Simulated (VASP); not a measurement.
Set up this calculation in VASP 6.6.1, as the native input.

- Task: electric field gradients
- Functional: PBE
- Potentials or basis: VASP PAW PBE potentials, release 64 (O)
- Cutoff: 520 eV
- k mesh: 16 × 16 × 16
- Occupations: fermi-dirac, width 0.03 eV
- Spin: no spin polarisation
- Dipole correction: no
- Further INCAR settings: ALGO = Normal; EDIFF = 1e-08; NBANDS = 9

The structure of O lies in POSCAR:

```
O
1.0
    0.0000000000      1.5648114445      1.5648114445
    1.5648114445      0.0000000000      1.5648114445
    1.5648114445      1.5648114445      0.0000000000
O
1
Direct
    0.0000000000      0.0000000000      0.0000000000
```

This cell differs from its parent crystal: volume scaled by 0.96.

These files were run (other wordings do the same):

INCAR

```
ALGO = Normal
EDIFF = 1E-8
ENCUT = 520
GGA = PE
ISIF = 2
ISMEAR = -1
LASPH = T
LCHARG = F
LEFG = T
LREAL = F
LWAVE = F
NBANDS = 9
NELM = 80
PREC = Accurate
SIGMA = 0.03
```

KPOINTS

```
k-points
0
Gamma
  16 16 16
```

Potentials or basis: VASP PAW PBE potentials, release 64 (O).

The run is started by

```console
$ cat potpaw_PBE.64/O/POTCAR > POTCAR
$ mpirun -np 1 vasp_std > vasp.out
```

Results of the run:

```
Pressure               : 5.8 GPa
Band gap on the k mesh : zero (band 3 reaches 4.39 eV, above the bottom of band 4 at 0.82 eV)
```

Caveat: without QUAD_EFG the Cq values of the log hold for a quadrupole moment of 1 mb, not for the nuclei.

Wall time 4.4 s on 1 thread of AMD EPYC 9R14 (Zen 4) (shared host), peak memory 0.08 GiB.
